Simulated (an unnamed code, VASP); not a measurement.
# One calculation of HfO2, two programs

Contents of POSCAR:

```
HfO2
1.0
   -3.5768243314      0.0000000000      0.0000000000
    0.0000000000     -3.5768243314      0.0000000000
    0.0000000000      0.0000000000     10.2553479013
Hf O
4 8
Direct
    0.5000000000      0.5000000000      0.9648590844
    0.5000000000      0.5000000000      0.4575458269
    1.0000000000      1.0000000000      0.7112024557
    1.0000000000      1.0000000000      0.2038891982
    1.0000000000      0.5000000000      0.0497489314
    1.0000000000      0.5000000000      0.5570621889
    0.5000000000      0.0000000000      0.1043728362
    0.5000000000      0.0000000000      0.6116860938
    0.5000000000      1.0000000000      0.8653427225
    0.5000000000      1.0000000000      0.3580294650
    0.0000000000      0.5000000000      0.8107188176
    0.0000000000      0.5000000000      0.3034055601
```

The input INCAR.step1:

```
SYSTEM = HfO2
PREC     = Accurate       ! precision mode
ENCUT    = 520            ! plane-wave cutoff, eV
ISMEAR   = 0              ! smearing method
SIGMA    = 0.05           ! smearing width, eV
LREAL    = .False.        ! projectors in reciprocal space
LASPH    = .True.         ! aspherical terms in the spheres
NELM     = 100            ! most SCF steps
NBANDS   = 56             ! bands
GGA      = PE             ! functional
ALGO     = Normal         ! electronic algorithm
EDIFF    = 1E-4           ! SCF threshold, eV
LWAVE    = .True.         ! write WAVECAR
LCHARG   = .False.        ! write CHGCAR
```

File INCAR.step2:

```
SYSTEM = HfO2
PREC     = Accurate       ! precision mode
ENCUT    = 520            ! plane-wave cutoff, eV
EDIFF    = 1E-6           ! SCF threshold, eV
ISMEAR   = 0              ! smearing method
SIGMA    = 0.05           ! smearing width, eV
LREAL    = .False.        ! projectors in reciprocal space
LASPH    = .True.         ! aspherical terms in the spheres
NELM     = 100            ! most SCF steps
ALGO     = Normal         ! electronic algorithm
ISIF     = 2              ! what is computed and relaxed
LWAVE    = .False.        ! write WAVECAR
LCHARG   = .False.        ! write CHGCAR
METAGGA  = R2SCAN         ! meta-GGA
LMIXTAU  = .True.       
NBANDS   = 56             ! bands
ISTART   = 1
```

The input KPOINTS:

```
Automatic mesh
0
Gamma
  6 6 3
  0 0 0
```

Input for the unnamed code:

```yaml
crystal:
  lattice:
    - [-3.5768243314, 0.0, 0.0]
    - [0.0, -3.5768243314, 0.0]
    - [0.0, 0.0, 10.2553479013]
  atoms:
    - { symbol: Hf, position: [0.5, 0.5, 0.9648590844] }
    - { symbol: Hf, position: [0.5, 0.5, 0.4575458269] }
    - { symbol: Hf, position: [1.0, 1.0, 0.7112024557] }
    - { symbol: Hf, position: [1.0, 1.0, 0.2038891982] }
    - { symbol: O, position: [1.0, 0.5, 0.0497489314] }
    - { symbol: O, position: [1.0, 0.5, 0.5570621889] }
    - { symbol: O, position: [0.5, 0.0, 0.1043728362] }
    - { symbol: O, position: [0.5, 0.0, 0.6116860938] }
    - { symbol: O, position: [0.5, 1.0, 0.8653427225] }
    - { symbol: O, position: [0.5, 1.0, 0.358029465] }
    - { symbol: O, position: [0.0, 0.5, 0.8107188176] }
    - { symbol: O, position: [0.0, 0.5, 0.3034055601] }
basis:
  ecutwfc: 500
kpoints:
  mp_grid: { grid: [6, 6, 3] }
hamiltonian:
  xc: r2scan
scf:
  occupations: { method: gaussian, width: 0.05 }
output:
  forces: true
  stress: true
  eigenvalues: true
```

Alike in both runs: task single point; functional r2SCAN; k mesh 6 × 6 × 3; occupations gaussian, width 0.05 eV; no spin polarisation.

|  | VASP | unnamed code |
| --- | --- | --- |
| version | VASP 6.6.1 | unnamed code |
| potentials or method | VASP PAW PBE potentials, release 64 (Hf_pv, O) | scalar-relativistic, plane waves, PAW |
| plane-wave cutoff (eV) | 520 | 500 |
| valence electrons in the cell | 88 | 152 |

VASP gave:

| Quantity | Value |
| --- | --- |
| gap on the k mesh at the Fermi level (eV) | 4.78 |
| least direct gap on the mesh (eV) | 4.78 |
| pressure (GPa) | 0.6 |
| traceless stress, the component that is largest in VASP (GPa) | -3.76 |
| rms of the force components (eV/Å) | 0.642 |

Problem. What did the unnamed code give for the same quantities?

Solution. gap on the k mesh at the Fermi level (eV): 4.81; least direct gap on the mesh (eV): 4.81; pressure (GPa): 4.2; traceless stress, the component that is largest in VASP (GPa): -3.64; rms of the force components (eV/Å): 0.647.

VASP's potentials were made for PBE, not for r2SCAN. Atom by atom the forces differ by 0.030 eV/Å (rms over components). VASP's potentials hold 88 valence electrons a cell and the unnamed code's 152, so a difference there can come from the potentials and not from the codes.

Neither program's run includes spin-orbit coupling.

Time and hardware:

- unnamed code: 20 s of wall time on 2 threads of a virtual AMD Turin (Zen 5), started by `dft run input.yaml --threads 2 --pin off --max-ram 5120MiB --backend cpu --events-out ev --progress --plain --runs-dir out`.

Each time is that of a single run on a host shared with other jobs, which can slow it. A time includes anything else that the run computed. The unnamed code was a development build.
